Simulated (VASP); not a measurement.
# Si in VASP: further runs

Aim: see how the results for Si move with the level of theory and the settings. Levels: PBE, PBE0. Tasks: single point.

Program: VASP 6.6.1. These are calculated values, not measurements. Logs are shortened: lines on timing, memory, paths and dates and some standing lists are left out, and cuts for length are marked.

## 1. The cell of the first run

The structure is cubic, space group Pm-3m (No. 221). Conventional cell: a = 2.549 Å, b = 2.549 Å, c = 2.549 Å, α = 90.00°, β = 90.00°, γ = 90.00°. Within 3.4 Å of Si (site symmetry m-3m) lie 6 Si at 2.55 Å.

## 2. Single point, PBE

INCAR

```
SYSTEM = Si
PREC = Accurate
ENCUT = 520
EDIFF = 1E-6
ISMEAR = -1
SIGMA = 0.05
LREAL = .FALSE.
LASPH = .TRUE.
NELM = 80
ALGO = Normal
ISIF = 2
LWAVE = .FALSE.
LCHARG = .FALSE.
GGA = PE
NBANDS = 8
```

KPOINTS

```
regular mesh
0
G
  10 10 10
  0 0 0
```

POSCAR

```
Si
1.0
    2.5488794291      0.0000000000      0.0000000000
    0.0000000000      2.5488794291      0.0000000000
    0.0000000000      0.0000000000      2.5488794291
Si
1
Direct
    0.5000000000      0.5000000000      0.5000000000
```

Potentials or basis: VASP PAW PBE potentials, release 64 (Si).

Command:

```
$ cat potpaw_PBE.64/Si/POTCAR > POTCAR
$ mpirun -np 1 vasp_std > vasp.out
```

OUTCAR:

```text
SYSTEM = Si
   PREC = Accurate
   ENCUT = 520
   EDIFF = 1E-6
   ISMEAR = -1
   LREAL = .FALSE.
   LASPH = .TRUE.
   NELM = 80
   ISIF = 2
   GGA = PE

 ion  position               nearest neighbor table
   1  0.500  0.500  0.500-

  LATTYP: Found a simple cubic cell.
 ALAT       =     2.5488794291

  Lattice vectors:

 A1 = (   2.5488794291,   0.0000000000,   0.0000000000)
 A2 = (   0.0000000000,   2.5488794291,   0.0000000000)
 A3 = (   0.0000000000,   0.0000000000,   2.5488794291)

Analysis of symmetry for initial positions (statically):
=====================================================================
 Subroutine PRICEL returns:
 Original cell was already a primitive cell.

 Routine SETGRP: Setting up the symmetry group for a
 simple cubic supercell.

 Subroutine GETGRP returns: Found 48 space group operations
 (whereof 48 operations were pure point group operations)
 out of a pool of 48 trial point group operations.

The static configuration has the point symmetry O_h .

Analysis of symmetry for dynamics (positions and initial velocities):
=====================================================================
 Subroutine PRICEL returns:
 Original cell was already a primitive cell.

 Routine SETGRP: Setting up the symmetry group for a
 simple cubic supercell.

 Subroutine GETGRP returns: Found 48 space group operations
 (whereof 48 operations were pure point group operations)
 out of a pool of 48 trial point group operations.

The dynamic configuration has the point symmetry O_h .

 Subroutine INISYM returns: Found 48 space group operations
 (whereof 48 operations are pure point group operations),
 and found     1 'primitive' translations

----------------------------------------------------------------------------------------

                                     Primitive cell

  volume of cell :      16.5595

  direct lattice vectors                    reciprocal lattice vectors
     2.548879429  0.000000000  0.000000000     0.392329268  0.000000000  0.000000000
     0.000000000  2.548879429  0.000000000     0.000000000  0.392329268  0.000000000
     0.000000000  0.000000000  2.548879429     0.000000000  0.000000000  0.392329268

  length of vectors
     2.548879429  2.548879429  2.548879429     0.392329268  0.392329268  0.392329268

  position of ions in fractional coordinates (direct lattice)
     0.500000000  0.500000000  0.500000000

  ion indices of the primitive-cell ions
   primitive index   ion index
                 1           1

----------------------------------------------------------------------------------------

 KPOINTS: regular mesh

Automatic generation of k-mesh.
 Grid dimensions read from file:
 generate k-points for:   10   10   10

 Generating k-lattice:

  Cartesian coordinates                     Fractional coordinates (reciprocal lattice)
     0.039232927  0.000000000  0.000000000     0.100000000  0.000000000  0.000000000
     0.000000000  0.039232927  0.000000000     0.000000000  0.100000000  0.000000000
     0.000000000  0.000000000  0.039232927     0.000000000  0.000000000  0.100000000

  Length of vectors
     0.039232927  0.039232927  0.039232927

  Shift w.r.t. Gamma in fractional coordinates (k-lattice)
     0.000000000  0.000000000  0.000000000

 Subroutine IBZKPT returns following result:
 ===========================================

 Found     56 irreducible k-points:

 Following reciprocal coordinates:
            Coordinates               Weight
  0.000000  0.000000  0.000000      1.000000
  0.100000  0.000000  0.000000      6.000000
  0.200000  0.000000  0.000000      6.000000
  0.300000  0.000000  0.000000      6.000000
  0.400000  0.000000  0.000000      6.000000
  0.500000  0.000000  0.000000      3.000000
[... 16 lines left out ...]
  0.200000  0.100000  0.100000     24.000000
  0.300000  0.100000  0.100000     24.000000
 [... further k-points ...]
   k-points           NKPTS =     56   k-points in BZ     NKDIM =     56   number of bands    NBANDS=      8
   number of dos      NEDOS =    301   number of ions     NIONS =      1
   total plane-waves  NPLWV =   8000
   dimension x,y,z NGX =    20 NGY =   20 NGZ =   20
   dimension x,y,z NGXF=    40 NGYF=   40 NGZF=   40
   ions per type =               1
   NGX,Y,Z   is equivalent  to a cutoff of  13.04, 13.04, 13.04 a.u.
   NGXF,Y,Z  is equivalent  to a cutoff of  26.09, 26.09, 26.09 a.u.
 SYSTEM =  Si
   PREC   = accura    normal or accurate (medium, high low for compatibility)
   ISTART =      0    job   : 0-new  1-cont  2-samecut
   ICHARG =      2    charge: 1-file 2-atom 10-const
   ISPIN  =      1    spin polarized calculation?
   LNONCOLLINEAR =      F non collinear calculations
   LSORBIT =      F    spin-orbit coupling
   LASPH  =      T    aspherical Exc in radial PAW
   ENCUT  =  520.0 eV  38.22 Ry    6.18 a.u.   4.74  4.74  4.74*2*pi/ulx,y,z
   NELM   =     80;   NELMIN=  2; NELMDL= -5     # of ELM steps
   EDIFF  = 0.1E-05   stopping-criterion for ELM
   LREAL  =      F    real-space projection
   EDIFFG = 0.1E-04   stopping-criterion for IOM
   NSW    =      0    number of steps for IOM
   IBRION =     -1    ionic relax: 0-MD 1-quasi-New 2-CG
   NFREE  =      0    steps in history (QN), initial steepest desc. (CG)
   ISIF   =      2    stress and relaxation
   ISYM   =      2    0-nonsym 1-usesym 2-fastsym
   POTIM  = 0.5000    time-step for ionic-motion
   TEBEG  =    0.0;   TEEND  =   0.0 temperature during run
   PSTRESS=    0.0 pullay stress
   NELECT =       4.0000    total number of electrons
   NUPDOWN=      -1.0000    fix difference up-down
   EMIN   =  10.00;   EMAX   =-10.00  energy-range for DOS
   EFERMI =   0.00;   METHOD = LEGACY
   ISMEAR =    -1;   SIGMA  =   0.05  broadening in eV -4-tet -1-fermi 0-gaus
   EFERMI_NEDOS =   21; number of points for ismear=-14 and -15
   IALGO  =     38    algorithm
   IMIX   =      4    mixing-type and parameters
     AMIX     =   0.40;   BMIX     =  1.00
     AMIX_MAG =   1.60;   BMIX_MAG =  1.00
  volume/ion in A,a.u.               =      16.56       111.75
  Fermi-wavevector in a.u.,A,eV,Ry     =   1.019559  1.926686 14.143253  1.039500
  Thomas-Fermi vector in A             =   2.153079
   LORBIT       =      0    0 simple, 1 ext, 2 COOP (PROOUT), +10 PAW based schemes
   GGA     = PE    functional components
   LHFCALC =     F    Hartree Fock is set to
   AEXX    =    0.0000 exact exchange contribution
   IVDW    =     0    specifies the selected vdW correction
   LEPSILON=     F    determine dielectric tensor
   LRPA    =     F    only Hartree local field effects (RPA)
 non-spin polarized calculation
  energy-cutoff  :      520.00
  volume of cell :       16.56
 maximum number of plane-waves:       466
 NGX is ok and might be reduce to    20
   NGX =  9   NGY =  9   NGZ =  9

 number of electron       4.0000000 magnetization

 Free energy of the ion-electron system (eV)
  ---------------------------------------------------
  ext. energy  EPLUGINS =         0.00000000
  ---------------------------------------------------
  free energy    TOTEN  =        -5.10730810 eV

  energy without entropy =       -5.10608157  energy(sigma->0) =       -5.10669484

 E-fermi :   7.9727     XC(G=0): -10.5257

 val. band max:        7.9098255081   @ k =   0.5000   0.5000   0.4000
 cond. band min:       8.3043930716   @ k =   0.4000   0.4000   0.3000
 fundamental gap:      0.3945675635
 Fermi energy:         7.9727059260

 k-point     1 :       0.0000    0.0000    0.0000
  band No.  band energies     occupation
      1      -5.0065      2.00000
      2      15.4351      0.00000
      3      15.4351      0.00000
      4      15.5388      0.00000
      5      15.5388      0.00000
      6      15.5388      0.00000
      7      23.4063      0.00000
      8      32.4158      0.00000

 k-point     2 :       0.1000    0.0000    0.0000
  band No.  band energies     occupation
      1      -4.7883      2.00000
      2      12.0872      0.00000
      3      15.6107      0.00000
      4      15.7191      0.00000
      5      15.7191      0.00000
      6      18.5293      0.00000
      7      24.2325      0.00000
      8      30.9493      0.00000

 k-point     3 :       0.2000    0.0000    0.0000
  band No.  band energies     occupation
      1      -4.1378      2.00000
      2       8.7838      0.00000
      3      16.1159      0.00000
      4      16.2534      0.00000
      5      16.2534      0.00000
      6      20.6719      0.00000
      7      26.6492      0.00000
      8      28.2721      0.00000

 k-point     4 :       0.3000    0.0000    0.0000
  band No.  band energies     occupation
      1      -3.0720      2.00000
      2       5.7632      2.00000
      3      16.8666      0.00000
      4      17.1102      0.00000
      5      17.1102      0.00000
      6      22.2888      0.00000
      7      25.6490      0.00000
      8      25.6490      0.00000

 k-point     5 :       0.4000    0.0000    0.0000
  band No.  band energies     occupation
      1      -1.6554      2.00000
      2       3.1561      2.00000
      3      17.6439      0.00000
      4      18.1642      0.00000
      5      18.1642      0.00000
      6      23.4875      0.00000
      7      23.4875      0.00000
      8      23.8640      0.00000

 k-point     6 :       0.5000    0.0000    0.0000
  band No.  band energies     occupation
      1      -0.5230      2.00000
      2       1.6243      2.00000
      3      18.0091      0.00000
      4      18.8145      0.00000
      5      18.8145      0.00000
      6      22.4625      0.00000
      7      22.4625      0.00000
      8      24.9297      0.00000

 k-point     7 :       0.1000    0.1000    0.0000
  band No.  band energies     occupation
      1      -4.5702      2.00000
      2      11.7938      0.00000
      3      12.9182      0.00000
      4      15.8991      0.00000
      5      17.4843      0.00000
      6      19.9438      0.00000
      7      24.8039      0.00000
      8      29.2760      0.00000

 k-point     8 :       0.2000    0.1000    0.0000
  band No.  band energies     occupation
      1      -3.9203      2.00000
      2       8.9366      0.00000
      3      13.0478      0.00000
      4      16.4320      0.00000
      5      18.2161      0.00000
      6      22.1104      0.00000
      7      25.7988      0.00000
      8      27.5173      0.00000

 k-point     9 :       0.3000    0.1000    0.0000
  band No.  band energies     occupation
      1      -2.8551      2.00000
      2       5.9531      2.00000
      3      13.8886      0.00000
      4      17.2865      0.00000
      5      19.0381      0.00000
      6      22.8833      0.00000
      7      24.3263      0.00000
      8      25.8100      0.00000

 k-point    10 :       0.4000    0.1000    0.0000
  band No.  band energies     occupation
      1      -1.4390      2.00000
      2       3.3561      2.00000
      3      14.9090      0.00000
      4      18.3366      0.00000
      5      19.7728      0.00000
      6      21.2537      0.00000
      7      23.6576      0.00000
      8      25.2900      0.00000
[... 78 lines left out ...]
 k-point    18 :       0.5000    0.3000    0.0000
  band No.  band energies     occupation
      1       1.4267      2.00000
      2       3.3594      2.00000
      3       9.6820      0.00000
      4      13.1431      0.00000
      5      20.2963      0.00000
      6      23.8909      0.00000
      7      24.0605      0.00000
      8      27.5601      0.00000

 k-point    19 :       0.4000    0.4000    0.0000
  band No.  band energies     occupation
      1       1.6876      2.00000
      2       5.6022      2.00000
      3       6.8606      2.00000
      4      11.8787      0.00000
      5      20.6824      0.00000
      6      24.6779      0.00000
      7      25.4447      0.00000
      8      25.8871      0.00000

 k-point    20 :       0.5000    0.4000    0.0000
  band No.  band energies     occupation
      1       2.9078      2.00000
      2       4.5040      2.00000
      3       7.1157      2.00000
      4      10.7087      0.00000
      5      21.3144      0.00000
      6      24.6672      0.00000
      7      25.5481      0.00000
      8      26.0373      0.00000

 k-point    21 :       0.5000    0.5000    0.0000
  band No.  band energies     occupation
      1       4.4686      2.00000
      2       5.1890      2.00000
      3       5.1890      2.00000
      4       9.5924      0.00000
      5      21.9720      0.00000
      6      25.0324      0.00000
      7      25.0324      0.00000
      8      26.4681      0.00000

 k-point    22 :       0.1000    0.1000    0.1000
  band No.  band energies     occupation
      1      -4.3524      2.00000
      2      11.9778      0.00000
      3      11.9778      0.00000
      4      14.3309      0.00000
      5      20.1094      0.00000
      6      20.1094      0.00000
      7      25.2096      0.00000
      8      29.1103      0.00000

 k-point    23 :       0.2000    0.1000    0.1000
  band No.  band energies     occupation
      1      -3.7029      2.00000
      2       9.0940      0.00000
      3      12.5169      0.00000
      4      14.5251      0.00000
      5      20.5817      0.00000
      6      22.6640      0.00000
      7      25.8829      0.00000
      8      26.1274      0.00000

 k-point    24 :       0.3000    0.1000    0.1000
  band No.  band energies     occupation
      1      -2.6386      2.00000
      2       6.1425      2.00000
      3      13.3581      0.00000
      4      15.4228      0.00000
      5      21.2258      0.00000
      6      22.9063      0.00000
      7      23.4535      0.00000
      8      25.5235      0.00000

 [... further k-points ...]
[... 5 lines left out ...]
  --------------------------------------------------------------------------------------
  -------------------------------------------------------------------------------------
  Total       -0.1816995     -0.1816995     -0.1816995     -0.0000000     -0.0000000     -0.0000000
  in kB      -17.5798977    -17.5798977    -17.5798977     -0.0000000     -0.0000000     -0.0000000
  external PRESSURE =     -17.5798977 kB  Pullay stress =       0.0000000 kB

 VOLUME and BASIS-vectors are now :
 -----------------------------------------------------------------------------
  energy-cutoff  :      520.00
  volume of cell :       16.56
      direct lattice vectors                 reciprocal lattice vectors
     2.548879429  0.000000000  0.000000000     0.392329268  0.000000000  0.000000000
     0.000000000  2.548879429  0.000000000     0.000000000  0.392329268  0.000000000
     0.000000000  0.000000000  2.548879429     0.000000000  0.000000000  0.392329268

 POSITION                                       TOTAL-FORCE (eV/Angst)
 -----------------------------------------------------------------------------------
      1.27444      1.27444      1.27444         0.000000      0.000000      0.000000
 -----------------------------------------------------------------------------------
    total drift:                                0.000000     -0.000000     -0.000000

  FREE ENERGIE OF THE ION-ELECTRON SYSTEM (eV)
  ---------------------------------------------------
  free  energy   TOTEN  =        -5.1073081032 eV

  energy  without entropy=       -5.1060815743  energy(sigma->0) =       -5.10669484
```

Wall time 4.8 s (1 thread of Intel Xeon Platinum 8488C (Sapphire Rapids), shared host); peak memory 0.11 GiB.

What came out:

```
Free energy            : -5.1073 eV
Pressure               : -1.8 GPa
Band gap on the k mesh : zero (band 2 reaches 15.44 eV, above the bottom of band 3 at 5.19 eV)
```

## 3. Single point, PBE

This run uses another cell than the first one, of 16.88 Å³/atom, 1.020 times its volume.

INCAR

```
PREC = Accurate
ENCUT = 520
EDIFF = 1E-6
ISMEAR = -1
SIGMA = 0.05
LREAL = F
LASPH = T
NELM = 100
ALGO = Normal
ISIF = 2
LWAVE = F
LCHARG = F
GGA = PE
NBANDS = 8
```

KPOINTS

```
Automatic mesh
0
Gamma
  10 10 10
```

POSCAR

```
Si
1.0
    2.5654310580      0.0000000000      0.0000000000
    0.0000000000      2.5654310580      0.0000000000
    0.0000000000      0.0000000000      2.5654310580
Si
1
Direct
    0.5000000000      0.5000000000      0.5000000000
```

Potentials or basis: VASP PAW PBE potentials, release 64 (Si).

Command:

```
$ cat potpaw_PBE.64/Si/POTCAR > POTCAR
$ mpirun -np 1 vasp_std > vasp.out
```

OUTCAR:

```text
PREC = Accurate
   ENCUT = 520
   EDIFF = 1E-6
   ISMEAR = -1
   LREAL = F
   LASPH = T
   NELM = 100
   ISIF = 2
   GGA = PE

 ion  position               nearest neighbor table
   1  0.500  0.500  0.500-

  LATTYP: Found a simple cubic cell.
 ALAT       =     2.5654310580

  Lattice vectors:

 A1 = (   2.5654310580,   0.0000000000,   0.0000000000)
 A2 = (   0.0000000000,   2.5654310580,   0.0000000000)
 A3 = (   0.0000000000,   0.0000000000,   2.5654310580)

[... 433 lines left out ...]
  band No.  band energies     occupation
      1      -2.7446      2.00000
      2       5.9518      2.00000
      3      13.0796      0.00000
      4      15.0675      0.00000
      5      20.8656      0.00000
      6      22.5022      0.00000
      7      23.0728      0.00000
      8      25.0873      0.00000

 [... further k-points ...]
[... 5 lines left out ...]
  --------------------------------------------------------------------------------------
  -------------------------------------------------------------------------------------
  Total       -0.3730513     -0.3730513     -0.3730513     -0.0000000     -0.0000000     -0.0000000
  in kB      -35.3995816    -35.3995816    -35.3995816     -0.0000000     -0.0000000     -0.0000000
  external PRESSURE =     -35.3995816 kB  Pullay stress =       0.0000000 kB

 VOLUME and BASIS-vectors are now :
 -----------------------------------------------------------------------------
  energy-cutoff  :      520.00
  volume of cell :       16.88
      direct lattice vectors                 reciprocal lattice vectors
     2.565431058  0.000000000  0.000000000     0.389798041  0.000000000  0.000000000
     0.000000000  2.565431058  0.000000000     0.000000000  0.389798041  0.000000000
     0.000000000  0.000000000  2.565431058     0.000000000  0.000000000  0.389798041

 POSITION                                       TOTAL-FORCE (eV/Angst)
 -----------------------------------------------------------------------------------
      1.28272      1.28272      1.28272         0.000000      0.000000      0.000000
 -----------------------------------------------------------------------------------
    total drift:                                0.000000     -0.000000     -0.000000

  FREE ENERGIE OF THE ION-ELECTRON SYSTEM (eV)
  ---------------------------------------------------
  free  energy   TOTEN  =        -5.1019384157 eV

  energy  without entropy=       -5.1007621591  energy(sigma->0) =       -5.10135029
```

OSZICAR:

```text
N       E                     dE             d eps       ncg     rms          rms(c)
DAV:   1    -0.963645420621E+00   -0.96365E+00   -0.18007E+03   912   0.402E+02
DAV:   2    -0.507375267875E+01   -0.41101E+01   -0.38981E+01  1296   0.344E+01
DAV:   3    -0.509931590580E+01   -0.25563E-01   -0.25557E-01  1040   0.319E+00
DAV:   4    -0.509935723658E+01   -0.41331E-04   -0.41331E-04  1384   0.136E-01
DAV:   5    -0.509935728278E+01   -0.46199E-07   -0.46876E-07  1016   0.259E-03    0.249E+00
DAV:   6    -0.510080796515E+01   -0.14507E-02   -0.94899E-04  1040   0.176E-01    0.144E+00
DAV:   7    -0.510187943414E+01   -0.10715E-02   -0.26849E-03  1024   0.290E-01    0.147E-01
DAV:   8    -0.510193728998E+01   -0.57856E-04   -0.56381E-05  1208   0.504E-02    0.181E-02
DAV:   9    -0.510193853733E+01   -0.12474E-05   -0.77685E-07  1136   0.553E-03    0.298E-03
DAV:  10    -0.510193841569E+01    0.12164E-06   -0.41589E-07  1024   0.401E-03
   1 F= -.51019384E+01 E0= -.51013503E+01  d E =-.117626E-02
```

stdout:

```text
POSCAR found type information on POSCAR Si
 POSCAR found :  1 types and       1 ions
 scaLAPACK will be used
 LDA part: xc-table for (Slater+PW92), standard interpolation
 POSCAR, INCAR and KPOINTS ok, starting setup
 FFT: planning ... GRIDC
 FFT: planning ... GRID_SOFT
 FFT: planning ... GRID
 WAVECAR not read
 entering main loop
```

It took 4.5 s on 1 thread of Intel Xeon Platinum 8488C (Sapphire Rapids), shared host; peak memory 0.11 GiB.

What came out:

```yaml
Free_energy: -5.1019 eV
Pressure: -3.5 GPa
Band_gap_on_the_k_mesh: zero (band 2 reaches 15.18 eV, above the bottom of band 3 at 5.01 eV)
```

[end of part 1 of 2]
